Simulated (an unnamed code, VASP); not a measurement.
MoSe2: VASP beside the unnamed code

```
Se Mo
1.0
     3.15100    0.00000    0.00000
    -1.57550    2.72885    0.00000
     0.00000    0.00000   32.68329
Se Mo
2 1
Direct
  0.33333 0.66667 0.44874
  0.33333 0.66667 0.55124
  0.00000 0.00000 0.49999
```

Alike in both runs: task single point; functional PBE; dispersion D3(BJ); k mesh 9 × 9 × 1; occupations gaussian, width 0.02 eV; no spin polarisation.

|  | VASP | unnamed code |
| --- | --- | --- |
| version | VASP 6.6.1 | unnamed code |
| potentials or method | VASP PAW PBE potentials, release 64 (Se, Mo_sv), cutoff 400 eV | scalar-relativistic, plane waves, PAW |
| valence electrons in the cell | 26 | 46 |

```csv
,VASP,unnamed code,unnamed code less VASP
gap on the k mesh at the Fermi level (eV),1.62,1.61,-0.004
least direct gap on the mesh (eV),1.96,1.96,-0.001
rms of the force components (eV/Å),0.441,0.417,-0.0242
```

VASP's potentials hold 26 valence electrons a cell and the unnamed code's 46, so a difference there can come from the potentials and not from the codes. The unnamed code's warnings: structure snapped to symmetry.

How long it took:

|  | VASP | unnamed code |
| --- | --- | --- |
| wall time | not given | 14 s |
| run on | 1 core | 2 threads |
| processor | Intel Xeon 8259CL | Arm Neoverse N1 |
| launch command | `mpirun -np 1 vasp_std > vasp.out` | `dft run input.yaml --threads 2 --pin off --max-ram 6144MiB --backend cpu --events-out ev --progress --plain --runs-dir out` |

Each time is that of a single run on a shared host, so it is rough. A run may also have computed things that aren't shown. The unnamed code was a development build. These times show the scale of the cost.
